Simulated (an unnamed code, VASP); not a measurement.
# BSe: VASP beside the unnamed code

File POSCAR:

```
BSe
1.0
    3.2430864083      0.0000000000      0.0000000000
   -1.6215432042      2.8085952162      0.0000000000
    0.0000000000      0.0000000000     30.5100880000
B Se
2 2
Direct
    0.3333333333      0.6666666667      0.3885705370
    0.3333333333      0.6666666667      0.3325024406
    0.6666666667      0.3333333333      0.4192446243
    0.6666666667      0.3333333333      0.3018283533
```

INCAR.step1

```
SYSTEM = BSe
PREC = Accurate ; ENCUT = 460
ISMEAR = 0 ; SIGMA = 0.01
LREAL = .False. ; LASPH = .True.
NELM = 120 ; LDIPOL = .True.
IDIPOL = 3 ; DIPOL = 0.5 0.5 0.361
NBANDS = 17 ; GGA = PE
ALGO = Normal ; EDIFF = 1E-5
LWAVE = .True. ; LCHARG = .False.
GGA_COMPAT = .False. ; NELMDL = -8
```

INCAR.step2

```
SYSTEM = BSe
PREC = Accurate ; ENCUT = 460
EDIFF = 1E-6 ; ISMEAR = 0
SIGMA = 0.01 ; LREAL = .False.
LASPH = .True. ; NELM = 120
ALGO = Normal ; ISIF = 2
LWAVE = .False. ; LCHARG = .False.
LDIPOL = .True. ; IDIPOL = 3
DIPOL = 0.5 0.5 0.361 ; METAGGA = R2SCAN
LMIXTAU = .True. ; NBANDS = 17
ISTART = 1 ; GGA_COMPAT = .False.
```

The input KPOINTS:

```
Automatic mesh
0
Gamma
  6 6 1
  0 0 0
```

Input for the unnamed code:

```yaml
crystal:
  lattice:
    - [3.2430864083, 0.0, 0.0]
    - [-1.6215432042, 2.8085952162, 0.0]
    - [0.0, 0.0, 30.510088]
  atoms:
    - { symbol: B, position: [0.3333333333, 0.6666666667, 0.388570537] }
    - { symbol: B, position: [0.3333333333, 0.6666666667, 0.3325024406] }
    - { symbol: Se, position: [0.6666666667, 0.3333333333, 0.4192446243] }
    - { symbol: Se, position: [0.6666666667, 0.3333333333, 0.3018283533] }
  periodic: [true, true, false]
kpoints:
  mp_grid: { grid: [6, 6, 1] }
hamiltonian:
  xc: r2scan
scf:
  occupations: { method: fixed }
output:
  optics:
    e_range: [0.5, 30]
    de: 0.05
    sigma: 0.4
    scissors: 2.5
    scheme: fermi_dirac
    bands: { spectra_wanted_up_to: 30 }
```

Alike in both runs: task single point; functional r2SCAN; k mesh 6 × 6 × 1; no spin polarisation.

```csv
,VASP,unnamed code
version,VASP 6.6.1,unnamed code
potentials or method,"VASP PAW PBE potentials, release 64 (B, Se)","plane waves, PAW"
plane-wave cutoff (eV),460,500
occupations,"gaussian, width 0.01 eV",fixed
valence electrons in the cell,18,38
```

|  | VASP | unnamed code | unnamed code less VASP |
| --- | --- | --- | --- |
| gap on the k mesh at the Fermi level (eV) | 2.99 | 2.99 | +0.003 |

VASP's potentials were made for PBE, not for r2SCAN. VASP's potentials hold 18 valence electrons a cell and the unnamed code's 38, so a difference there can come from the potentials and not from the codes.

How long it took:

- unnamed code: 71 s of wall time on 2 threads of an AMD EPYC 7R13 (Zen 3), started by `dft run input.yaml --threads 2 --pin off --max-ram 20275MiB --backend cpu --events-out ev --progress --plain --runs-dir out`.

Each run was timed once on a shared host, so it is rough. A run may also have computed things that aren't shown. The unnamed code was a development build. These times show the scale of the cost.
